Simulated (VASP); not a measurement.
# Si (P6_3/mmc) in VASP: a series of runs, part 2 of 2

VASP 6.6.1. The steps go on from the part before.

**4. Single point, PBE**

This run uses another cell than the first one, of 16.66 Å³/atom.

The input, INCAR:

```
SYSTEM = Si
PREC = Accurate
ENCUT = 520
EDIFF = 1E-6
ISMEAR = 0
SIGMA = 0.1
LREAL = .False.
LASPH = .True.
NELM = 60
ALGO = Normal
ISIF = 2
LWAVE = .False.
LCHARG = .False.
GGA = PE
NBANDS = 26
```

The input, KPOINTS:

```
Automatic mesh
0
Gamma
  12 12 6
  0 0 0
```

The input, POSCAR:

```
Si
1.0
    4.0190092029      0.0000000000      0.0000000000
   -2.0095046015      3.4805640677      0.0000000000
    0.0000000000      0.0000000000      9.5305048387
Si
8
Direct
    0.0000000000      0.0000000000      0.2500000000
    0.0000000000      0.0000000000      0.7500000000
    0.3333333333      0.6666666667      0.5467757214
    0.6666666667      0.3333333333      0.0467757214
    0.6666666667      0.3333333333      0.4532242786
    0.3333333333      0.6666666667      0.9532242786
    0.3333333333      0.6666666667      0.2500000000
    0.6666666667      0.3333333333      0.7500000000
```

Potentials or basis: VASP PAW PBE potentials, release 64 (Si).

Run with:

```bash
$ cat potpaw_PBE.64/Si/POTCAR > POTCAR
$ mpirun -np 1 vasp_std > vasp.out
```

OUTCAR:

```text
SYSTEM = Si
   PREC = Accurate
   ENCUT = 520
   EDIFF = 1E-6
   ISMEAR = 0
   LREAL = .False.
   LASPH = .True.
   NELM = 60
   ISIF = 2
   GGA = PE

 ion  position               nearest neighbor table
   1  0.000  0.000  0.250-   7 2.32   7 2.32   7 2.32   4 3.02   5 3.02   5 3.02   4 3.02   5 3.02
                             4 3.02
   2  0.000  0.000  0.750-   8 2.32   8 2.32   8 2.32   3 3.02   6 3.02   3 3.02   6 3.02   3 3.02
                             6 3.02
   3  0.333  0.667  0.547-   5 2.49   5 2.49   5 2.49   7 2.83   8 3.02   8 3.02   2 3.02   2 3.02
                             2 3.02   8 3.02
   4  0.667  0.333  0.047-   6 2.49   6 2.49   6 2.49   8 2.83   7 3.02   7 3.02   1 3.02   1 3.02
                             1 3.02   7 3.02
   5  0.667  0.333  0.453-   3 2.49   3 2.49   3 2.49   8 2.83   7 3.02   7 3.02   1 3.02   1 3.02
                             1 3.02   7 3.02
   6  0.333  0.667  0.953-   4 2.49   4 2.49   4 2.49   7 2.83   8 3.02   8 3.02   2 3.02   2 3.02
                             2 3.02   8 3.02
   7  0.333  0.667  0.250-   1 2.32   1 2.32   1 2.32   6 2.83   3 2.83   4 3.02   5 3.02   4 3.02
                             5 3.02   4 3.02   5 3.02
   8  0.667  0.333  0.750-   2 2.32   2 2.32   2 2.32   5 2.83   4 2.83   6 3.02   3 3.02   6 3.02
[... 213 lines left out ...]
      4       0.2446      2.00000
      5       1.9108      2.00000
      6       5.4686      2.00000
[... 685 lines left out ...]
     25      12.5740      0.00000
     26      12.9845      0.00000

 [... further k-points ...]

------------------------ aborting loop because EDIFF is reached ----------------------------------------

  FORCE on cell =-STRESS in cart. coord.  units (eV):
  Direction    XX          YY          ZZ          XY          YZ          ZX
  --------------------------------------------------------------------------------------
  -------------------------------------------------------------------------------------
  Total       -0.0654504     -0.0654504      0.0034301      0.0000000      0.0000000      0.0000000
  in kB       -0.7865716     -0.7865716      0.0412225      0.0000000      0.0000000      0.0000000
  external PRESSURE =      -0.5106402 kB  Pullay stress =       0.0000000 kB

 VOLUME and BASIS-vectors are now :
 -----------------------------------------------------------------------------
  energy-cutoff  :      520.00
  volume of cell :      133.32
      direct lattice vectors                 reciprocal lattice vectors
     4.019009203  0.000000000  0.000000000     0.248817544  0.143654876  0.000000000
    -2.009504602  3.480564068  0.000000000     0.000000000  0.287309752  0.000000000
     0.000000000  0.000000000  9.530504839     0.000000000  0.000000000  0.104926236

 POSITION                                       TOTAL-FORCE (eV/Angst)
 -----------------------------------------------------------------------------------
      0.00000      0.00000      2.38263        -0.000000      0.000000     -0.000000
      0.00000      0.00000      7.14788         0.000000     -0.000000     -0.000000
     -0.00000      2.32038      5.21105         0.000000     -0.000000     -0.003946
      2.00950      1.16019      0.44580         0.000000     -0.000000     -0.003946
      2.00950      1.16019      4.31946         0.000000      0.000000      0.003946
     -0.00000      2.32038      9.08471         0.000000      0.000000      0.003946
     -0.00000      2.32038      2.38263        -0.000000      0.000000     -0.000000
      2.00950      1.16019      7.14788         0.000000      0.000000      0.000000
 -----------------------------------------------------------------------------------
    total drift:                               -0.000000      0.000000     -0.000000

  FREE ENERGIE OF THE ION-ELECTRON SYSTEM (eV)
  ---------------------------------------------------
  free  energy   TOTEN  =       -39.0261078393 eV

  energy  without entropy=      -39.0154543226  energy(sigma->0) =      -39.02078108
```

OSZICAR:

```text
N       E                     dE             d eps       ncg     rms          rms(c)
DAV:   1     0.598647107511E+02    0.59865E+02   -0.12419E+04  3952   0.104E+03
DAV:   2    -0.346247044743E+02   -0.94489E+02   -0.87387E+02  4782   0.149E+02
DAV:   3    -0.393266980631E+02   -0.47020E+01   -0.45068E+01  5326   0.286E+01
DAV:   4    -0.394005685367E+02   -0.73870E-01   -0.73382E-01  4916   0.414E+00
DAV:   5    -0.394018371963E+02   -0.12687E-02   -0.12674E-02  5190   0.502E-01    0.822E+00
DAV:   6    -0.391374751475E+02    0.26436E+00   -0.13710E-01  4936   0.169E+00    0.473E+00
DAV:   7    -0.390281237447E+02    0.10935E+00   -0.20314E-01  4974   0.189E+00    0.360E-01
DAV:   8    -0.390262620991E+02    0.18616E-02   -0.19670E-02  4748   0.716E-01    0.279E-01
DAV:   9    -0.390261332685E+02    0.12883E-03   -0.12556E-03  4962   0.166E-01    0.126E-01
DAV:  10    -0.390261068822E+02    0.26386E-04   -0.17098E-04  5024   0.558E-02    0.443E-02
DAV:  11    -0.390261082166E+02   -0.13345E-05   -0.21781E-05  5048   0.223E-02    0.203E-02
DAV:  12    -0.390261078393E+02    0.37727E-06   -0.37222E-06  4526   0.885E-03
   1 F= -.39026108E+02 E0= -.39020781E+02  d E =-.106535E-01
```

stdout:

```text
POSCAR found type information on POSCAR Si
 POSCAR found :  1 types and       8 ions
 scaLAPACK will be used
 LDA part: xc-table for (Slater+PW92), standard interpolation
 POSCAR, INCAR and KPOINTS ok, starting setup
 FFT: planning ... GRIDC
 FFT: planning ... GRID_SOFT
 FFT: planning ... GRID
 WAVECAR not read
 entering main loop
```

Run time: 2.1 min. Hardware: 1 thread of AMD EPYC 9R45 (Zen 5), shared host; peak memory 0.3 GiB.

Results:

```
Free energy            : -39.0261 eV
Pressure               : -0.1 GPa
Largest force          : 0.004 eV/Å
Band gap on the k mesh : zero (bands 16 and 17 overlap by 2.04 eV)
```

Forces on the atoms (eV/Å):
```
Si   0.000  0.000  0.000
Si   0.000  0.000  0.000
Si   0.000  0.000 -0.004
Si   0.000  0.000 -0.004
Si   0.000  0.000  0.004
Si   0.000  0.000  0.004
Si   0.000  0.000  0.000
Si   0.000  0.000  0.000
```

**5. Overview**

```csv
task,cell,k mesh,cutoff (eV),gap on the mesh (eV),pressure (GPa),largest force (eV/Å)
single point,"a = 3.994, b = 3.994, c = 9.788 Å, angles 90.0, 90.0, 120.0°, 8 atoms, atomic positions A",12 × 12 × 4,520,none,-0.1,0.01
relaxation of cell and atoms,"relaxed from a = 4.712, b = 4.712, c = 8.328 Å, angles 90.0, 90.0, 120.0°, 8 atoms, atomic positions B",6 × 6 × 2,600,none,0.1,0.01
single point,"a = 4.019, b = 4.019, c = 9.531 Å, angles 90.0, 90.0, 120.0°, 8 atoms, atomic positions C",12 × 12 × 6,520,none,-0.1,-
```

Alike in all rows: level PBE; potentials or basis VASP PAW PBE potentials, release 64 (Si); no spin polarisation; smearing gaussian 0.1 eV.

Caveats: some runs use coarse meshes; the volume moved by over 15 % at a fixed basis, so the end points are rough (at least some runs).

Total energies depend on the potentials used, so only differences within one code and one set of settings carry meaning.
